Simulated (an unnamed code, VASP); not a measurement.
**ZrB: VASP beside the unnamed code**

File INCAR:

```
SYSTEM = ZrB
PREC     = Accurate       ! precision mode
ENCUT    = 520            ! plane-wave cutoff, eV
EDIFF    = 1E-6           ! SCF threshold, eV
ISMEAR   = 0              ! smearing method
SIGMA    = 0.1            ! smearing width, eV
LREAL    = .False.        ! projectors in reciprocal space
LASPH    = .True.         ! aspherical terms in the spheres
NELM     = 60             ! most SCF steps
ALGO     = Normal         ! electronic algorithm
ISIF     = 2              ! what is computed and relaxed
LWAVE    = .False.        ! write WAVECAR
LCHARG   = .False.        ! write CHGCAR
GGA      = PS             ! functional
NBANDS   = 14             ! bands
```

Contents of KPOINTS:

```
Automatic mesh
0
Gamma
  14 14 14
  0 0 0
```

The input POSCAR:

```
ZrB
1.0
    0.0000000000      2.4551744405      2.4551744405
    2.4551744405      0.0000000000      2.4551744405
    2.4551744405      2.4551744405      0.0000000000
Zr B
1 1
Direct
    0.0000000000      0.0000000000      0.0000000000
    0.5000000000      0.5000000000      0.5000000000
```

Input for the unnamed code:

```yaml
crystal:
  lattice:
    - [0.0, 2.4551744406, 2.4551744406]
    - [2.4551744406, 0.0, 2.4551744406]
    - [2.4551744406, 2.4551744406, 0.0]
  atoms:
    - { symbol: Zr, position: [0.0, 0.0, 0.0] }
    - { symbol: B, position: [0.5, 0.5, 0.5] }
basis:
  ecutwfc: 420
kpoints:
  mp_grid: { grid: [14, 14, 14] }
hamiltonian:
  xc: pbesol
scf:
  occupations: { method: gaussian, width: 0.1 }
output:
  forces: true
  stress: true
  eigenvalues: true
```

Alike in both runs: task single point; functional PBEsol; k mesh 14 × 14 × 14; occupations gaussian, width 0.1 eV; no spin polarisation.

```csv
,VASP,unnamed code
version,VASP 6.6.1,unnamed code
potentials or method,"VASP PAW PBE potentials, release 64 (Zr_sv, B), cutoff 520 eV","scalar-relativistic, plane waves, PAW"
valence electrons in the cell,15,15
```

VASP gave:

```
gap on the k mesh at the Fermi level (eV) : none
pressure (GPa)                            : -4.5
```

Q: What did the unnamed code give for the same quantities?

A: gap on the k mesh at the Fermi level (eV): none; pressure (GPa): -4.7.

VASP's potentials were made for PBE, not for PBEsol. A gap of «none» marks a metal or a gap that the smearing closes.

Time and hardware:

|  | VASP | unnamed code |
| --- | --- | --- |
| wall time | not given | 1.8 s |
| run on | 1 core | 1 thread |
| processor | AMD EPYC 7R13 | Arm Neoverse V2 |
| launch command | `mpirun -np 1 vasp_std > vasp.out` | `dft run input.yaml --threads 1 --pin off --max-ram 2560MiB --backend cpu --events-out ev --progress --plain --runs-dir out` |

Each time is that of a single run on a host shared with other jobs, which can slow it. A run may also have computed things that aren't shown. The unnamed code was a development build.
